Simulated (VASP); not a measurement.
# B16CN16O in VASP: notebook

Runs on B16CN16O. Level: PBE+D3(BJ). Tasks: single point.

All numbers are computed with VASP 6.6.1; they aren't measurements. Logs are shortened: lines on timing, memory, paths and dates and some standing lists are left out, and cuts for length are marked.

**1. The cell of the first run**

The cell holds a slab with vacuum, 34 atoms: a = 10.040 Å, b = 10.040 Å, c = 13.000 Å, α = 90.00°, β = 90.00°, γ = 120.00°.

**2. Single point, PBE+D3(BJ)**

Contents of INCAR:

```
  PREC = Accurate
  ENCUT = 520
  EDIFF = 1E-6
  ISMEAR = -1
  SIGMA = 0.05
  LREAL = Auto
  LASPH = T
  NELM = 120
  ALGO = Normal
  ISIF = 2
  LWAVE = F
  LCHARG = F
  GGA = PE
  IVDW = 12
  NBANDS = 92
  GGA_COMPAT = F
  NELMDL = -8
```

Contents of KPOINTS:

```
Automatic mesh
0
Gamma
  1 1 1
```

Contents of POSCAR:

```
B16CN16O
1.0
   10.0400000000      0.0000000000      0.0000000000
   -5.0200000000      8.6948950000      0.0000000000
    0.0000000000      0.0000000000     13.0000000000
B N C O
16 16 1 1
Direct
    0.0009328476      0.0029979660      0.0717041538
    0.0009443285      0.2530004100      0.0714156923
    0.0008778588      0.5029796220      0.0706073077
    0.0009292129      0.7530078282      0.0712686154
    0.2509591752      0.0030348843      0.0713369231
    0.2509539442      0.2530220319      0.0716320000
    0.2510161194      0.5030266610      0.0708240000
    0.2510517092      0.7530745340      0.0701348462
    0.5009409224      0.0029965859      0.0710733846
    0.5009359904      0.2530253672      0.0715921538
    0.5009292280      0.5030357468      0.0715507692
    0.5009085887      0.7529898866      0.0711080000
    0.7509115713      0.0029777243      0.0715746154
    0.7509099555      0.2529928193      0.0714562308
    0.7509140726      0.5030132049      0.0715516154
    0.7509166394      0.7530059880      0.0717160000
    0.1676102327      0.0863385929      0.0716751538
    0.1676110497      0.3363647290      0.0714131538
    0.1675750980      0.5863378454      0.0700132308
    0.1676327032      0.8363225778      0.0709351538
    0.4176022770      0.0863410081      0.0713806923
    0.4176011220      0.3363488576      0.0716420769
    0.4175898536      0.5863462411      0.0710468462
    0.4176055181      0.8363598410      0.0703385385
    0.6676013088      0.0863436534      0.0714350769
    0.6676081979      0.3363496626      0.0715556923
    0.6676055095      0.5863442859      0.0716836154
    0.6675872924      0.8363323536      0.0715708462
    0.9176063956      0.0863422733      0.0716695385
    0.9176085974      0.3363526529      0.0712230769
    0.9176298503      0.5863433658      0.0711520000
    0.9176179933      0.8363341938      0.0716833077
    0.2175901956      0.6742909489      0.3143583846
    0.1010245944      0.6600479937      0.3342933077
```

Potentials or basis: VASP PAW PBE potentials, release 64 (B, N, C, O).

The run is started by

```bash
cat potpaw_PBE.64/B/POTCAR potpaw_PBE.64/N/POTCAR potpaw_PBE.64/C/POTCAR potpaw_PBE.64/O/POTCAR > POTCAR
mpirun -np 1 vasp_gam > vasp.out
```

OUTCAR:

```text
PREC = Accurate
   ENCUT = 520
   EDIFF = 1E-6
   ISMEAR = -1
   LREAL = Auto
   LASPH = T
   NELM = 120
   ISIF = 2
   GGA = PE
   IVDW = 12
   NELMDL = -8
 IVDW          = 12

 ion  position               nearest neighbor table
   1  0.001  0.003  0.072-  32 1.45  29 1.45  17 1.45
   2  0.001  0.253  0.071-  29 1.45  18 1.45  30 1.45
   3  0.001  0.503  0.071-  31 1.45  30 1.45  19 1.45
   4  0.001  0.753  0.071-  32 1.45  31 1.45  20 1.45
   5  0.251  0.003  0.071-  21 1.45  17 1.45  20 1.45
   6  0.251  0.253  0.072-  22 1.45  17 1.45  18 1.45
[... 24 lines left out ...]
  31  0.918  0.586  0.071-   3 1.45   4 1.45  15 1.45
  32  0.918  0.836  0.072-   4 1.45   1 1.45  16 1.45
  33  0.218  0.674  0.314-  34 1.14
  34  0.101  0.660  0.334-  33 1.14

  LATTYP: Found a hexagonal cell.
 ALAT       =    10.0400000000
 C/A-ratio  =     1.2948207171

  Lattice vectors:

 A1 = (  10.0400000000,   0.0000000000,   0.0000000000)
 A2 = (  -5.0200000000,   8.6948950000,   0.0000000000)
 A3 = (   0.0000000000,   0.0000000000,  13.0000000000)

Analysis of symmetry for initial positions (statically):
=====================================================================
 Subroutine PRICEL returns:
 Original cell was already a primitive cell.

 Routine SETGRP: Setting up the symmetry group for a
 hexagonal supercell.

 Subroutine GETGRP returns: Found  1 space group operations
 (whereof  1 operations were pure point group operations)
 out of a pool of 24 trial point group operations.

The static configuration has the point symmetry C_1 .

Analysis of symmetry for dynamics (positions and initial velocities):
=====================================================================
 Subroutine PRICEL returns:
 Original cell was already a primitive cell.

 Routine SETGRP: Setting up the symmetry group for a
 hexagonal supercell.

 Subroutine GETGRP returns: Found  1 space group operations
 (whereof  1 operations were pure point group operations)
 out of a pool of 24 trial point group operations.

The dynamic configuration has the point symmetry C_1 .

 Subroutine INISYM returns: Found  1 space group operations
 (whereof  1 operations are pure point group operations),
 and found     1 'primitive' translations

----------------------------------------------------------------------------------------

                                     Primitive cell

  volume of cell :    1134.8577

  direct lattice vectors                    reciprocal lattice vectors
    10.040000000  0.000000000  0.000000000     0.099601594  0.057505007  0.000000000
    -5.020000000  8.694895000  0.000000000     0.000000000  0.115010014  0.000000000
     0.000000000  0.000000000 13.000000000     0.000000000  0.000000000  0.076923077

  length of vectors
    10.040000000 10.039999953 13.000000000     0.115010014  0.115010014  0.076923077

  position of ions in fractional coordinates (direct lattice)
     0.000932848  0.002997966  0.071704154
     0.000944328  0.253000410  0.071415692
     0.000877859  0.502979622  0.070607308
     0.000929213  0.753007828  0.071268615
     0.250959175  0.003034884  0.071336923
     0.250953944  0.253022032  0.071632000
[... 26 lines left out ...]
     0.217590196  0.674290949  0.314358385
     0.101024594  0.660047994  0.334293308

  ion indices of the primitive-cell ions
   primitive index   ion index
                 1           1
                 2           2
                 3           3
                 4           4
                 5           5
                 6           6
[... 26 lines left out ...]
                33          33
                34          34

----------------------------------------------------------------------------------------

 KPOINTS: Automatic mesh

Automatic generation of k-mesh.
 Grid dimensions read from file:
 generate k-points for:    1    1    1

 Generating k-lattice:

  Cartesian coordinates                     Fractional coordinates (reciprocal lattice)
     0.099601594  0.057505007  0.000000000     1.000000000  0.000000000  0.000000000
[... 42 lines left out ...]
   TEBEG  =    0.0;   TEEND  =   0.0 temperature during run
   PSTRESS=    0.0 pullay stress
   NELECT =     138.0000    total number of electrons
   NUPDOWN=      -1.0000    fix difference up-down
   EMIN   =  10.00;   EMAX   =-10.00  energy-range for DOS
   EFERMI =   0.00;   METHOD = LEGACY
   ISMEAR =    -1;   SIGMA  =   0.05  broadening in eV -4-tet -1-fermi 0-gaus
   EFERMI_NEDOS =   21; number of points for ismear=-14 and -15
   IALGO  =     38    algorithm
   IMIX   =      4    mixing-type and parameters
     AMIX     =   0.40;   BMIX     =  1.00
     AMIX_MAG =   1.60;   BMIX_MAG =  1.00
  volume/ion in A,a.u.               =      33.38       225.25
  Fermi-wavevector in a.u.,A,eV,Ry     =   0.811062  1.532685  8.950206  0.657822
  Thomas-Fermi vector in A             =   1.920352
   LORBIT       =      0    0 simple, 1 ext, 2 COOP (PROOUT), +10 PAW based schemes
   GGA     = PE    functional components
   LHFCALC =     F    Hartree Fock is set to
   AEXX    =    0.0000 exact exchange contribution
   IVDW    =    12    specifies the selected vdW correction
   LEPSILON=     F    determine dielectric tensor
   LRPA    =     F    only Hartree local field effects (RPA)
 non-spin polarized calculation
  energy-cutoff  :      520.00
  volume of cell :     1134.86
 maximum number of plane-waves:     15280
 NGX is ok and might be reduce to    80
   NGX = 37   NGY = 37   NGZ = 49

 number of electron     137.9999985 magnetization

 Free energy of the ion-electron system (eV)
  ---------------------------------------------------
  ext. energy  EPLUGINS =         0.00000000
  ---------------------------------------------------
  free energy    TOTEN  =      -296.12029326 eV

  energy without entropy =     -296.12029326  energy(sigma->0) =     -296.12029326

 E-fermi :  -3.1713     XC(G=0):  -3.5300

 val. band max:       -4.5237906698   @ k =   0.0000   0.0000   0.0000
 cond. band min:       0.1101889259   @ k =   0.0000   0.0000   0.0000
 fundamental gap:      4.6339795957
 Fermi energy:        -3.1713017243

 k-point     1 :       0.0000    0.0000    0.0000
  band No.  band energies     occupation
      1     -27.1147      2.00000
      2     -21.2507      2.00000
      3     -20.1121      2.00000
      4     -20.1081      2.00000
      5     -20.1035      2.00000
      6     -20.1018      2.00000
[... 73 lines left out ...]
     80       2.0988      0.00000
     81       2.1092      0.00000
 [bands above 81 left out]

------------------------ aborting loop because EDIFF is reached ----------------------------------------

 Edisp (eV)   -2.61594

 E8    (eV) :    -0.8287

  FORCE on cell =-STRESS in cart. coord.  units (eV):
  Direction    XX          YY          ZZ          XY          YZ          ZX
  --------------------------------------------------------------------------------------
  -------------------------------------------------------------------------------------
  Total      -0.19439    -1.12914    -0.35845     0.12030    -0.03122    -0.24430
  in kB      -0.27443    -1.59410    -0.50606     0.16984    -0.04407    -0.34490
  external pressure =       -0.79 kB  Pullay stress =        0.00 kB

 VOLUME and BASIS-vectors are now :
 -----------------------------------------------------------------------------
  energy-cutoff  :      520.00
  volume of cell :     1134.86
      direct lattice vectors                 reciprocal lattice vectors
    10.040000000  0.000000000  0.000000000     0.099601594  0.057505007  0.000000000
    -5.020000000  8.694895000  0.000000000     0.000000000  0.115010014  0.000000000
     0.000000000  0.000000000 13.000000000     0.000000000  0.000000000  0.076923077

 POSITION                                       TOTAL-FORCE (eV/Angst)
 -----------------------------------------------------------------------------------
     -0.00568      0.02607      0.93215         0.000574     -0.001214     -0.000207
     -1.26058      2.19981      0.92840         0.000641     -0.001198      0.000240
     -2.51614      4.37336      0.91790        -0.000044     -0.001055      0.000471
     -3.77077      6.54732      0.92649        -0.000272     -0.001183      0.001036
      2.50439      0.02639      0.92738         0.000737     -0.000373      0.000535
      1.24941      2.20000      0.93122         0.000991     -0.000863     -0.000026
[... 26 lines left out ...]
     -1.20033      5.86289      4.08666         0.905686      0.100859     -0.220614
     -2.29915      5.73905      4.34581        -0.909328     -0.103770      0.213379
 -----------------------------------------------------------------------------------
    total drift:                                0.018913     -0.031811     -0.008658

  FREE ENERGIE OF THE ION-ELECTRON SYSTEM (eV)
  ---------------------------------------------------
  free  energy   TOTEN  =      -298.7362362132 eV

  energy  without entropy=     -298.7362362132  energy(sigma->0) =     -298.73623621
```

Wall time 5.3 min (1 thread of Intel Xeon (Emerald Rapids), shared host); peak memory 1.1 GiB.

Results:

```yaml
Free_energy: -298.7362 eV
Largest_force: 0.940 eV/Å
Band_gap_on_the_k_mesh: 4.63 eV
Dispersion_energy_per_atom: -0.077 eV
```

Forces on the atoms (eV/Å):
```
B    0.001 -0.001  0.000
B    0.001 -0.001  0.000
B    0.000 -0.001  0.000
B    0.000 -0.001  0.001
B    0.001  0.000  0.001
B    0.001 -0.001  0.000
B    0.002 -0.001  0.000
B    0.000  0.001  0.000
B    0.001  0.000  0.001
B    0.001  0.000  0.000
B    0.001 -0.001  0.000
B    0.002  0.000  0.001
B    0.001 -0.001  0.000
B    0.001 -0.001  0.000
B    0.001 -0.001  0.000
B    0.001 -0.001  0.000
N    0.000  0.001  0.000
N   -0.001  0.001  0.000
N    0.000  0.001  0.000
N    0.000  0.001  0.001
N   -0.001  0.001  0.000
N   -0.001  0.001  0.000
N   -0.001  0.001  0.000
N   -0.001  0.001  0.000
N   -0.001  0.001  0.000
N   -0.001  0.001  0.000
N   -0.001  0.001  0.000
N   -0.001  0.001  0.000
N   -0.001  0.001  0.000
N    0.000  0.001  0.000
N    0.000  0.001  0.000
N    0.000  0.001  0.000
C    0.906  0.101 -0.221
O   -0.909 -0.104  0.213
```

Levels at points of the mesh, in eV from the valence-band top:
```csv
k point,band 66,band 67,band 68,band 69,band 70,band 71,band 72,band 73
"(0.00, 0.00, 0.00)",-0.21,0.00,0.00,0.00,4.63,4.69,5.62,5.69
```

Caveat: the k points lie up to 0.72 Å⁻¹ apart; there is no dipole correction, which matters where the two faces differ.

(Part 1 of 2 ends here.)
